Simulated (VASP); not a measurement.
# KMgI3 (P1) in VASP: single point with PBEsol

Aim: the single point of KMgI3 with PBEsol.

All numbers are computed with VASP 6.6.1; they aren't measurements. Logs are shortened: lines on timing, memory, paths and dates and some standing lists are left out, and cuts for length are marked.

### Step 1. The cell of the first run

The typed cell holds 10 atoms: a = 5.766 Å, b = 5.764 Å, c = 11.522 Å, α = 90.25°, β = 90.28°, γ = 89.75°.

### Step 2. Single point, PBEsol

File INCAR:

```
PREC = Accurate ; ENCUT = 520
EDIFF = 1E-6 ; ISMEAR = -1
SIGMA = 0.05 ; LREAL = F
LASPH = T ; NELM = 60
ALGO = Normal ; ISIF = 2
LWAVE = F ; LCHARG = F
GGA = PS ; NBANDS = 43
```

File KPOINTS:

```
Automatic mesh
0
Gamma
  4 4 2
```

File POSCAR:

```
KMgI3
1.0
    5.7658631959      0.0126453024     -0.0142420224
    0.0124955653      5.7642492540     -0.0127841153
   -0.0281919367     -0.0255239605     11.5221201564
K Mg I
2 2 6
Direct
    0.0102755945      0.0648880435     -0.0161213372
    0.0537230172      0.0211785837      0.4839888312
    0.4942742316      0.5063353060      0.2492377673
    0.4911266481      0.5096121221      0.7492522043
   -0.0074290175      0.4955178796      0.2526961604
    0.4926639699      0.0040460609      0.2498752053
    0.4906030937      0.5001969009     -0.0000241272
   -0.0115297406      0.5094121978      0.7505741198
    0.4799879623      0.0083603604      0.7522581747
    0.4839751676      0.5065126376      0.4999162837
```

Potentials or basis: VASP PAW PBE potentials, release 64 (K_sv, Mg, I).

Command:

```
> cat potpaw_PBE.64/K_sv/POTCAR potpaw_PBE.64/Mg/POTCAR potpaw_PBE.64/I/POTCAR > POTCAR
> mpirun -np 1 vasp_std > vasp.out
```

OUTCAR:

```text
PREC = Accurate
   ENCUT = 520
   EDIFF = 1E-6
   ISMEAR = -1
   LREAL = F
   LASPH = T
   NELM = 60
   ISIF = 2
   GGA = PS

 ion  position               nearest neighbor table
   1  0.010  0.065  0.984-
   2  0.054  0.021  0.484-
   3  0.494  0.506  0.249-   6 2.87   7 2.87   5 2.87  10 2.89   5 2.89   6 2.90
   4  0.491  0.510  0.749-   8 2.87  10 2.87   9 2.88   7 2.89   9 2.89   8 2.90
   5  0.993  0.496  0.253-   3 2.87   3 2.89
   6  0.493  0.004  0.250-   3 2.87   3 2.90
   7  0.491  0.500  1.000-   3 2.87   4 2.89
   8  0.988  0.509  0.751-   4 2.87   4 2.90
   9  0.480  0.008  0.752-   4 2.88   4 2.89
  10  0.484  0.507  0.500-   4 2.87   3 2.89

  LATTYP: Found a triclinic cell.
 ALAT       =     5.7658946515
 B/A-ratio  =     1.4109247811
 C/A-ratio  =     3.4570519379
 COS(alpha) =     0.0000315192
 COS(beta)  =     0.5782080214
 COS(gamma) =     0.7056612107

  Lattice vectors:

 A1 = (  -5.7658631959,  -0.0126453024,   0.0142420224)
 A2 = (  -5.7533676306,   5.7516039516,   0.0014579071)
 A3 = ( -11.5285255857, -11.5282651523, -11.4680678810)

Analysis of symmetry for initial positions (statically):
=====================================================================
 Subroutine PRICEL returns:
 Original cell was already a primitive cell.

 Routine SETGRP: Setting up the symmetry group for a
 triclinic supercell.

 Subroutine GETGRP returns: Found  1 space group operations
 (whereof  1 operations were pure point group operations)
 out of a pool of  2 trial point group operations.

The static configuration has the point symmetry C_1 .

Analysis of symmetry for dynamics (positions and initial velocities):
=====================================================================
 Subroutine PRICEL returns:
 Original cell was already a primitive cell.

 Routine SETGRP: Setting up the symmetry group for a
 triclinic supercell.

 Subroutine GETGRP returns: Found  1 space group operations
 (whereof  1 operations were pure point group operations)
 out of a pool of  2 trial point group operations.

The dynamic configuration has the point symmetry C_1 .

 Subroutine INISYM returns: Found  1 space group operations
[... 110 lines left out ...]
   EDIFFG = 0.1E-04   stopping-criterion for IOM
   NSW    =      0    number of steps for IOM
   IBRION =     -1    ionic relax: 0-MD 1-quasi-New 2-CG
   NFREE  =      0    steps in history (QN), initial steepest desc. (CG)
   ISIF   =      2    stress and relaxation
   ISYM   =      2    0-nonsym 1-usesym 2-fastsym
   POTIM  = 0.5000    time-step for ionic-motion
   TEBEG  =    0.0;   TEEND  =   0.0 temperature during run
   PSTRESS=    0.0 pullay stress
   NELECT =      64.0000    total number of electrons
   NUPDOWN=      -1.0000    fix difference up-down
   EMIN   =  10.00;   EMAX   =-10.00  energy-range for DOS
   EFERMI =   0.00;   METHOD = LEGACY
   ISMEAR =    -1;   SIGMA  =   0.05  broadening in eV -4-tet -1-fermi 0-gaus
   EFERMI_NEDOS =   21; number of points for ismear=-14 and -15
   IALGO  =     38    algorithm
   IMIX   =      4    mixing-type and parameters
     AMIX     =   0.40;   BMIX     =  1.00
     AMIX_MAG =   1.60;   BMIX_MAG =  1.00
  volume/ion in A,a.u.               =      38.29       258.42
  Fermi-wavevector in a.u.,A,eV,Ry     =   0.901759  1.704078 11.063846  0.813170
  Thomas-Fermi vector in A             =   2.024880
   LORBIT       =      0    0 simple, 1 ext, 2 COOP (PROOUT), +10 PAW based schemes
   GGA     = PS    functional components
   LHFCALC =     F    Hartree Fock is set to
   AEXX    =    0.0000 exact exchange contribution
   IVDW    =     0    specifies the selected vdW correction
   LEPSILON=     F    determine dielectric tensor
   LRPA    =     F    only Hartree local field effects (RPA)
 non-spin polarized calculation
  energy-cutoff  :      520.00
  volume of cell :      382.94
 maximum number of plane-waves:     10328
 NGX is ok and might be reduce to    48
   NGX = 21   NGY = 21   NGZ = 43

 number of electron      64.0000003 magnetization

 Free energy of the ion-electron system (eV)
  ---------------------------------------------------
  ext. energy  EPLUGINS =         0.00000000
  ---------------------------------------------------
  free energy    TOTEN  =       -27.55036248 eV

  energy without entropy =      -27.55036118  energy(sigma->0) =      -27.55036183

 E-fermi :   2.2071     XC(G=0):  -7.8738

 val. band max:        1.5505274503   @ k =   0.5000   0.5000   0.0000
 cond. band min:       2.7602748378   @ k =   0.0000   0.0000   0.0000
 fundamental gap:      1.2097473875
 Fermi energy:         2.2070601771

 k-point     1 :       0.0000    0.0000    0.0000
  band No.  band energies     occupation
      1     -27.9802      2.00000
      2     -27.9765      2.00000
      3     -11.5344      2.00000
      4     -11.5175      2.00000
      5     -11.5134      2.00000
      6     -11.5085      2.00000
[... 909 lines left out ...]
     42       7.6543      0.00000
     43       8.0357      0.00000

------------------------ aborting loop because EDIFF is reached ----------------------------------------

  FORCE on cell =-STRESS in cart. coord.  units (eV):
  Direction    XX          YY          ZZ          XY          YZ          ZX
  --------------------------------------------------------------------------------------
  -------------------------------------------------------------------------------------
  Total       -0.0094185     -0.0073342     -0.0059088     -0.0010661      0.0003101      0.0004115
  in kB       -0.0394059     -0.0306855     -0.0247215     -0.0044604      0.0012973      0.0017217
  external PRESSURE =      -0.0316043 kB  Pullay stress =       0.0000000 kB

 VOLUME and BASIS-vectors are now :
 -----------------------------------------------------------------------------
  energy-cutoff  :      520.00
  volume of cell :      382.94
      direct lattice vectors                 reciprocal lattice vectors
     5.765863196  0.012645302 -0.014242022     0.173436438 -0.000375031  0.000423528
     0.012495565  5.764249254 -0.012784115    -0.000379528  0.173484803  0.000383377
    -0.028191937 -0.025523961 11.522120156     0.000213957  0.000192023  0.086790532

 POSITION                                       TOTAL-FORCE (eV/Angst)
 -----------------------------------------------------------------------------------
      0.03232      0.34905     11.33539        -0.002988     -0.001999      0.003146
      0.29638      0.11040      5.57554        -0.003206     -0.002457      0.002387
      2.84922      2.91853      2.85823        -0.000576      0.002191     -0.002296
      2.81701      2.92462      8.61946         0.000458      0.000537     -0.001705
      5.72210      2.86239      2.89112        -0.001523      0.002303     -0.002333
      2.83364      0.02317      2.87202         0.002788     -0.005389     -0.003363
      2.80681      2.86394     11.50846         0.002438      0.001953      0.001893
      5.68459      2.92972      8.62761        -0.001810      0.002122     -0.003216
      2.74644      0.03506      8.66067         0.001639     -0.001952     -0.001880
      2.78277      2.91303      5.74673         0.002780      0.002692      0.007366
 -----------------------------------------------------------------------------------
    total drift:                               -0.000587     -0.000349      0.000152

  FREE ENERGIE OF THE ION-ELECTRON SYSTEM (eV)
  ---------------------------------------------------
  free  energy   TOTEN  =       -27.5503624772 eV

  energy  without entropy=      -27.5503611750  energy(sigma->0) =      -27.55036183
```

OSZICAR:

```text
N       E                     dE             d eps       ncg     rms          rms(c)
DAV:   1     0.390909453734E+03    0.39091E+03   -0.24263E+04  1720   0.121E+03
DAV:   2     0.903192549933E+01   -0.38188E+03   -0.36829E+03  2244   0.245E+02
DAV:   3    -0.272746004155E+02   -0.36307E+02   -0.36177E+02  2472   0.699E+01
DAV:   4    -0.282354146895E+02   -0.96081E+00   -0.95892E+00  2389   0.132E+01
DAV:   5    -0.282785376827E+02   -0.43123E-01   -0.43116E-01  2637   0.214E+00    0.571E+00
DAV:   6    -0.277012739220E+02    0.57726E+00   -0.69628E-01  2023   0.271E+00    0.386E+00
DAV:   7    -0.275526777630E+02    0.14860E+00   -0.82980E-01  2010   0.271E+00    0.131E+00
DAV:   8    -0.275501537585E+02    0.25240E-02   -0.84831E-02  2232   0.105E+00    0.219E-01
DAV:   9    -0.275500334025E+02    0.12036E-03   -0.40753E-03  2221   0.225E-01    0.996E-02
DAV:  10    -0.275502685607E+02   -0.23516E-03   -0.50203E-04  2232   0.909E-02    0.425E-02
DAV:  11    -0.275503591927E+02   -0.90632E-04   -0.15812E-04  2213   0.532E-02    0.218E-02
DAV:  12    -0.275503592643E+02   -0.71591E-07   -0.11968E-05  2360   0.132E-02    0.465E-03
DAV:  13    -0.275503623366E+02   -0.30723E-05   -0.45616E-06  1901   0.901E-03    0.269E-03
DAV:  14    -0.275503624772E+02   -0.14065E-06   -0.44301E-07  1474   0.295E-03
   1 F= -.27550362E+02 E0= -.27550362E+02  d E =-.130220E-05
```

stdout:

```text
POSCAR found type information on POSCAR K MgI
 POSCAR found :  3 types and      10 ions
 scaLAPACK will be used
 -----------------------------------------------------------------------------
|                                                                             |
|                                                                             |
|     You enforced a specific xc type in the INCAR file but a different       |
|     I HOPE YOU KNOW WHAT YOU ARE DOING!                                     |
|                                                                             |
 -----------------------------------------------------------------------------

 LDA part: xc-table for (Slater+PW92), standard interpolation
 POSCAR, INCAR and KPOINTS ok, starting setup
 FFT: planning ... GRIDC
 FFT: planning ... GRID_SOFT
 FFT: planning ... GRID
 WAVECAR not read
 entering main loop
```

It took 7 min on 1 thread of Intel Xeon Platinum 8259CL at 2.50GHz (Skylake/Cascade Lake), shared host; peak memory 0.65 GiB.

Results:

```yaml
Free_energy: -27.5504 eV
Pressure: 0.0 GPa
Largest_force: 0.008 eV/Å
Band_gap_on_the_k_mesh: 1.21 eV (least direct gap 1.72 eV)
```

Forces in eV/Å, atoms in the order of the input:
```
K   -0.003 -0.002  0.003
K   -0.003 -0.002  0.002
Mg  -0.001  0.002 -0.002
Mg   0.000  0.001 -0.002
I   -0.002  0.002 -0.002
I    0.003 -0.005 -0.003
I    0.002  0.002  0.002
I   -0.002  0.002 -0.003
I    0.002 -0.002 -0.002
I    0.003  0.003  0.007
```

Caveat: the PAW data sets were made with another functional, which shifts forces and pressure a little; spin-orbit coupling is left out, which moves the levels of the heavy elements. A k mesh can miss the band edges.
